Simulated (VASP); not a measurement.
**In3TeF: single point with PBE**

The system is In3TeF.

```
Te F In
1.0
     4.58895    0.00000    0.00000
     0.00000    4.58895    0.00000
     0.00000    0.00000    4.58895
Te F In
1 1 3
Direct
  0.00000 0.00000 0.00000
  0.50000 0.50000 0.50000
  0.50000 0.50000 0.00000
  0.50000 0.00000 0.50000
  0.00000 0.50000 0.50000
```

| Item | Value |
| --- | --- |
| Program | VASP 6.6.1 |
| Task | single point |
| Functional | PBE |
| Potentials or basis | VASP PAW PBE potentials, release 64 (Te, F, In_d) |
| Cutoff | 600 eV |
| k mesh | 4 × 4 × 4 |
| Occupations | gaussian, width 0.05 eV |
| Spin | no spin polarisation |
| Dipole correction | no |
| Further INCAR settings | ALGO = Normal; EDIFF = 1e-06; NBANDS = 34 |

The pressure is 27.2 GPa. The band gap on the k mesh is zero (bands 26 and 27 overlap by 1.25 eV).

Levels at points of the mesh, in eV from the Fermi level:
| k point | band 23 | band 24 | band 25 | band 26 | band 27 | band 28 | band 29 | band 30 |
| --- | --- | --- | --- | --- | --- | --- | --- | --- |
| (0.00, 0.00, 0.00) | -4.09 | -4.09 | -2.97 | -2.97 | 3.20 | 3.20 | 3.20 | 3.44 |
| (0.50, 0.00, 0.00) | -3.47 | -2.90 | -2.17 | 0.11 | 0.18 | 0.36 | 0.36 | 3.74 |
| (0.50, 0.50, 0.00) | -5.51 | -2.61 | -1.37 | 0.38 | 0.38 | 0.64 | 0.64 | 3.05 |
| (0.50, 0.50, 0.50) | -5.94 | -2.93 | -2.93 | -2.93 | -0.87 | 4.09 | 4.09 | 4.09 |

It took 59 s on 1 thread of Intel Xeon 8481C, with other jobs on the host, peak memory 0.26 GiB.

Caveat: the cell stands under pressure; spin-orbit coupling is left out, which moves the levels of the heavy elements.
